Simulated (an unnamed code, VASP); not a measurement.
# Al3BN2 in VASP and in the unnamed code

```
CELL_PARAMETERS angstrom
3.11515 0.00000 0.00000
-1.55758 2.69780 0.00000
0.00000 0.00000 7.95197
ATOMIC_POSITIONS crystal
Al 0.33333 0.66667 0.66500
Al 0.66667 0.33333 0.33500
Al 0.00000 0.00000 0.00000
B 0.00000 0.00000 0.50000
N 0.33333 0.66667 0.16470
N 0.66667 0.33333 0.83530
```

Change from the starting cell: species swapped into the NaFe2O3 type (P-3m1, No. 164).

Alike in both runs: task relaxation of cell and atoms; functional PBE; k mesh 6 × 6 × 2; occupations gaussian, width 0.1 eV; no spin polarisation.

```csv
,VASP,unnamed code
version,VASP 6.6.1,unnamed code
potentials or method,"VASP PAW PBE potentials, release 64 (Al, B, N)","scalar-relativistic, plane waves, PAW"
plane-wave cutoff (eV),600,420
valence electrons in the cell,22,22
```

|  | VASP | unnamed code | unnamed code less VASP |
| --- | --- | --- | --- |
| gap on the k mesh at the Fermi level, each at its own relaxed structure (eV) | none | none | - |
| relaxed volume (Å³/atom) | 9.35 | 9.37 | +0.018 |
| relaxed length of the cell vector where the two differ most in proportion (Å) | 2.871 | 2.873 | +0.0020 |

A gap of «none» marks a metal or a gap that the smearing closes.

The k mesh is coarse, so the values compare programs but aren't converged. Noted on VASP's run: the volume moved by over 15 %.

How long it took:

- unnamed code: 8.5 s of wall time on 1 thread of an Intel Xeon at 2.7 GHz, started by `dft run input.yaml --threads 1 --pin off --max-ram 2560MiB --backend cpu --events-out ev --progress --plain --runs-dir out`.

Each time is that of a single run on a shared host, so it is rough. The unnamed code's time covers its whole relaxation, of 6 steps. The unnamed code was a development build. These times show the scale of the cost.
